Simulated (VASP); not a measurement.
# As (P1) in VASP: relaxation of cell and atoms with PBE

Aim: the relaxation of cell and atoms of As with PBE.

Everything below comes from runs of VASP 6.6.1. Logs are shortened: lines on timing, memory, paths and dates and some standing lists are left out, and cuts for length are marked.

## (1) The cell of the first run

The typed cell holds 3 atoms: a = 4.837 Å, b = 4.257 Å, c = 3.572 Å, α = 103.84°, β = 74.67°, γ = 97.01°.

The cell was generated, and may not be a known phase.

## (2) Relaxation of cell and atoms, PBE

File INCAR:

```
  PREC = Accurate
  ENCUT = 500
  EDIFF = 1E-7
  ISMEAR = 0
  SIGMA = 0.1
  LREAL = F
  LASPH = T
  NELM = 300
  ALGO = All
  ISIF = 3
  LWAVE = F
  LCHARG = F
  GGA = PE
  IBRION = 2
  NSW = 90
  EDIFFG = -0.04
  GGA_COMPAT = F
  NELMIN = 4
  ISEARCH = 1
  KPAR = 4
```

File KPOINTS:

```
regular mesh
0
Gamma
  4 4 6
```

File POSCAR:

```
As
1.0
    4.8368613460      0.0000000000      0.0000000000
   -0.5195936470      4.2247443424      0.0000000000
    0.9442620445     -0.7446297700      3.3637436558
As
3
Direct
    0.8708629616      0.5737687732      0.1128282962
    0.4395278009      0.1575951818      0.9679439745
    0.7587305734      0.8399220590      0.9908390200
```

Potentials or basis: VASP PAW PBE potentials, release 64 (As).

Started as:

```
$ cat potpaw_PBE.64/As/POTCAR > POTCAR
$ mpirun -np 4 vasp_std > vasp.out
```

OUTCAR:

```text
PREC = Accurate
   ENCUT = 500
   EDIFF = 1E-7
   ISMEAR = 0
   LREAL = F
   LASPH = T
   NELM = 300
   ISIF = 3
   GGA = PE
   IBRION = 2
   NSW = 90
   EDIFFG = -0.04
   NELMIN = 4

 ion  position               nearest neighbor table
   1  0.871  0.574  0.113-   3 1.51   2 2.64
   2  0.440  0.158  0.968-   3 2.20   1 2.64
   3  0.759  0.840  0.991-   1 1.51   2 2.20

  LATTYP: Found a triclinic cell.
 ALAT       =     6.8220286463
 B/A-ratio  =     0.7090063084
 C/A-ratio  =     1.2324271387
 COS(alpha) =     0.0112903383
 COS(beta)  =     0.5763791185
 COS(gamma) =     0.7851704047

  Lattice vectors:

 A1 = (  -5.3564549930,   4.2247443424,   0.0000000000)
 A2 = (  -4.8368613460,   0.0000000000,   0.0000000000)
 A3 = (  -0.0949252495,   7.7048589148,   3.3637436558)

Analysis of symmetry for initial positions (statically):
=====================================================================
 Subroutine PRICEL returns:
 Original cell was already a primitive cell.

 Routine SETGRP: Setting up the symmetry group for a
 triclinic supercell.

 Subroutine GETGRP returns: Found  1 space group operations
 (whereof  1 operations were pure point group operations)
 out of a pool of  2 trial point group operations.

The static configuration has the point symmetry C_1 .

Analysis of symmetry for dynamics (positions and initial velocities):
=====================================================================
 Subroutine PRICEL returns:
 Original cell was already a primitive cell.

 Routine SETGRP: Setting up the symmetry group for a
 triclinic supercell.

 Subroutine GETGRP returns: Found  1 space group operations
 (whereof  1 operations were pure point group operations)
 out of a pool of  2 trial point group operations.

The dynamic configuration has the point symmetry C_1 .

 Subroutine INISYM returns: Found  1 space group operations
 (whereof  1 operations are pure point group operations),
 and found     1 'primitive' translations

----------------------------------------------------------------------------------------

                                     Primitive cell

  volume of cell :      68.7364

  direct lattice vectors                    reciprocal lattice vectors
     4.836861346  0.000000000  0.000000000     0.206745641  0.025427272 -0.052408321
    -0.519593647  4.224744342  0.000000000     0.000000000  0.236700713  0.052398285
     0.944262044 -0.744629770  3.363743656     0.000000000  0.000000000  0.297287815

  length of vectors
     4.836861346  4.256576361  3.572236790     0.214795108  0.242431038  0.297287815

  position of ions in fractional coordinates (direct lattice)
     0.870862962  0.573768773  0.112828296
     0.439527801  0.157595182  0.967943975
     0.758730573  0.839922059  0.990839020
[... 111 lines left out ...]
 Gauss-broadening in eV      SIGMA  =   0.10
  energy-cutoff  :      500.00
  volume of cell :       68.74
 maximum number of plane-waves:      1758
   NGX = 17   NGY = 15   NGZ = 13

--------------------------------------- Ionic step        1  -------------------------------------------

 number of electron      15.0000000 magnetization

 Free energy of the ion-electron system (eV)
  ---------------------------------------------------
  ext. energy  EPLUGINS =         0.00000000
  ---------------------------------------------------
  free energy    TOTEN  =         3.23225934 eV

  energy without entropy =        3.24224542  energy(sigma->0) =        3.23725238

------------------------ aborting loop because EDIFF is reached ----------------------------------------

  FORCE on cell =-STRESS in cart. coord.  units (eV):
  Direction    XX          YY          ZZ          XY          YZ          ZX
  --------------------------------------------------------------------------------------
  -------------------------------------------------------------------------------------
  Total       31.4169455     72.6689153     10.6958478    -43.9441648    -21.6657060     14.6687006
  in kB      732.2975441   1693.8396593    249.3095039  -1024.2944849   -505.0059155    341.9127248
  external PRESSURE =     891.8155691 kB  Pullay stress =       0.0000000 kB
[... 92 lines left out ...]
  FREE ENERGIE OF THE ION-ELECTRON SYSTEM (eV)
  ---------------------------------------------------
  free  energy   TOTEN  =        -9.1922134617 eV

  energy  without entropy=       -9.1608511239  energy(sigma->0) =       -9.17653229

 E-fermi :  -0.0953     XC(G=0):  -6.6449

 val. band max:       -0.0960164348   @ k =   0.2500  -0.2500   0.1667
 cond. band min:      -0.0916157363   @ k =   0.0000   0.2500   0.3333
 fundamental gap:      0.0044006985
 Fermi energy:        -0.0953306563

 k-point     1 :       0.0000    0.0000    0.0000
  band No.  band energies     occupation
      1     -13.2407      2.00000
      2      -9.1154      2.00000
      3      -8.4444      2.00000
      4      -4.2129      2.00000
      5      -2.6796      2.00000
      6      -2.1051      2.00000
      7      -1.6051      2.00000
      8       0.1656      0.00022
      9       0.2270      0.00001
     10       2.4200      0.00000
     11       4.4331      0.00000
[... 310 lines left out ...]
  band No.  band energies     occupation
      1     -13.0880      2.00000
      2      -9.9255      2.00000
      3      -7.9374      2.00000
      4      -3.9871      2.00000
      5      -2.6090      2.00000
      6      -2.0217      2.00000
      7      -1.5469      2.00000
      8      -0.0960      1.00778
      9       0.4987      0.00000
     10       2.7119      0.00000
     11       3.7441      0.00000

 [... further k-points ...]

[... ionic steps 4 to 70 ...]

--------------------------------------- Ionic step       71  -------------------------------------------

 number of electron      14.9999999 magnetization

------------------------ aborting loop because EDIFF is reached ----------------------------------------
[... 69 lines left out ...]
--------------------------------------- Ionic step       73  -------------------------------------------

 number of electron      15.0000000 magnetization

 Free energy of the ion-electron system (eV)
  ---------------------------------------------------
  ext. energy  EPLUGINS =         0.00000000
  ---------------------------------------------------
  free energy    TOTEN  =       -13.16386829 eV

  energy without entropy =      -13.15731691  energy(sigma->0) =      -13.16059260

 E-fermi :   2.6419     XC(G=0):  -8.6161

 val. band max:        2.5371157773   @ k =   0.5000   0.2500   0.1667
 cond. band min:       2.6538397363   @ k =   0.0000  -0.2500   0.1667
 fundamental gap:      0.1167239589
 Fermi energy:         2.6419325663

 k-point     1 :       0.0000    0.0000    0.0000
  band No.  band energies     occupation
      1     -11.3032      2.00000
      2      -6.9367      2.00000
      3      -5.6941      2.00000
      4      -1.6966      2.00000
      5      -0.2568      2.00000
      6       1.3859      2.00000
      7       1.5641      2.00000
      8       4.0458      0.00000
      9       4.7845      0.00000
     10       5.3091      0.00000
     11       6.8309      0.00000
[... 352 lines left out ...]
  FREE ENERGIE OF THE ION-ELECTRON SYSTEM (eV)
  ---------------------------------------------------
  free  energy   TOTEN  =       -13.1638682909 eV

  energy  without entropy=      -13.1573168721  energy(sigma->0) =      -13.16059258

 reached required accuracy - stopping structural energy minimisation
```

OSZICAR:

```text
N       E                     dE             d eps       ncg     rms           ort
DAV:   1     0.780501986998E+02    0.78050E+02   -0.64607E+03   572   0.114E+03
DAV:   2     0.666274124861E+01   -0.71387E+02   -0.67607E+02   572   0.171E+02
DAV:   3     0.253522325872E+01   -0.41275E+01   -0.40503E+01   572   0.452E+01
[... 657 lines left out ...]
CGA:   5    -0.128331191945E+02   -0.11130E-03   -0.11130E-03   572   0.590E-04  -0.555E-06
CGA:   6    -0.128331458200E+02   -0.26625E-04   -0.26613E-04   572   0.153E-04   0.228E-06
CGA:   7    -0.128331531623E+02   -0.73423E-05   -0.73296E-05   572   0.390E-05   0.171E-06
CGA:   8    -0.128331549989E+02   -0.18366E-05   -0.18290E-05   572   0.889E-06   0.131E-06
CGA:   9    -0.128331554250E+02   -0.42606E-06   -0.42698E-06   572   0.194E-06  -0.207E-07
CGA:  10    -0.128331555149E+02   -0.89975E-07   -0.92009E-07   572   0.550E-07  -0.
```

It took 6.2 min on 4 MPI ranks of AMD EPYC 9R45 (Zen 5), shared host; peak memory 0.21 GiB.

What came out:

- Free energy: -13.1639 eV
- Relaxed volume: 27.91 Å³/atom
- Relaxed cell: a = 5.432 Å, b = 7.338 Å, c = 5.329 Å, α = 139.66°, β = 37.54°, γ = 128.31°
- Space group after relaxing (to 0.1 Å): P1 (No. 1)
- Pressure after relaxing: -0.1 GPa
- Largest force after relaxing: 0.039 eV/Å
- Band gap on the k mesh: zero (an odd number of electrons rules out a gap without spin polarisation)

Forces in eV/Å, atoms in the order of the input:
```
As   0.007 -0.037  0.009
As   0.004  0.021  0.022
As  -0.011  0.016 -0.031
```

Final structure:
```cif
data_structure
_symmetry_space_group_name_H-M 'P 1'
_symmetry_Int_Tables_number 1
_cell_length_a 5.4319
_cell_length_b 7.3384
_cell_length_c 5.3286
_cell_angle_alpha 139.657
_cell_angle_beta 37.542
_cell_angle_gamma 128.312
_cell_volume 83.72
loop_
_atom_site_label
_atom_site_type_symbol
_atom_site_fract_x
_atom_site_fract_y
_atom_site_fract_z
_atom_site_occupancy
As1 As 0.14917 0.95440 0.26637 1
As2 As 0.58181 0.27237 0.98354 1
As3 As 0.33814 0.34452 0.82170 1
```

Caveat: the k points lie up to 0.34 Å⁻¹ apart in the final cell, too coarse for converged energies and pressures of a metal; the volume moved by over 15 % at a fixed basis, so the end points are rough; an odd number of electrons without spin polarisation forces a metal; a magnetic or distorted state may lie lower.

The gap in the log of VASP goes by the Fermi energy; the results here count the filled bands.